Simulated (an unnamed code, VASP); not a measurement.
# One calculation of SiC5, two programs

```
Si C
1.0
    -2.03372    2.03372    2.75653
     2.03372   -2.03372    2.75653
     2.03372    2.03372   -2.75653
Si C
1 5
Direct
  0.50000 0.50000 0.00000
  0.50000 0.50000 0.50000
  0.00000 0.00000 0.50000
  0.50000 0.00000 0.00000
  0.00000 0.50000 0.00000
  0.00000 0.00000 0.00000
```

Alike in both runs: functional PBE; k mesh 4 × 4 × 4; occupations gaussian, width 0.1 eV; collinear spin.

The unnamed code relaxed the structure, and its values are those at the end. VASP's run is a single point on that final structure, the one shown.

|  | VASP | unnamed code |
| --- | --- | --- |
| version | VASP 6.6.1 | unnamed code |
| potentials or method | VASP PAW PBE potentials, release 64 (Si, C) | scalar-relativistic, plane waves, PAW |
| plane-wave cutoff (eV) | 520 | 420 |
| valence electrons in the cell | 24 | 24 |

```tsv
	VASP	unnamed code	unnamed code less VASP
gap on the k mesh at the Fermi level (eV)	none	none	-
pressure (GPa)	0.1	0.0	-0.08
net moment per atom (μB)	0.00	0.00	0.000
```

A gap of «none» marks a metal or a gap that the smearing closes. The functional is the same, so the differences come from potentials, cutoffs and numerics. The unnamed code's warnings: seeded moment not kept.

The k mesh is coarse, so the values compare programs but aren't converged.

How long it took:

- unnamed code: 102 s of wall time on 1 thread of an Intel Xeon at 2.7 GHz, started by `dft run input.yaml --threads 1 --pin off --max-ram 2560MiB --backend cpu --events-out ev --progress --plain --runs-dir out`.

Each time is that of a single run on a host shared with other jobs, which can slow it. The unnamed code's time covers its whole relaxation, of 14 steps. The unnamed code was a development build.
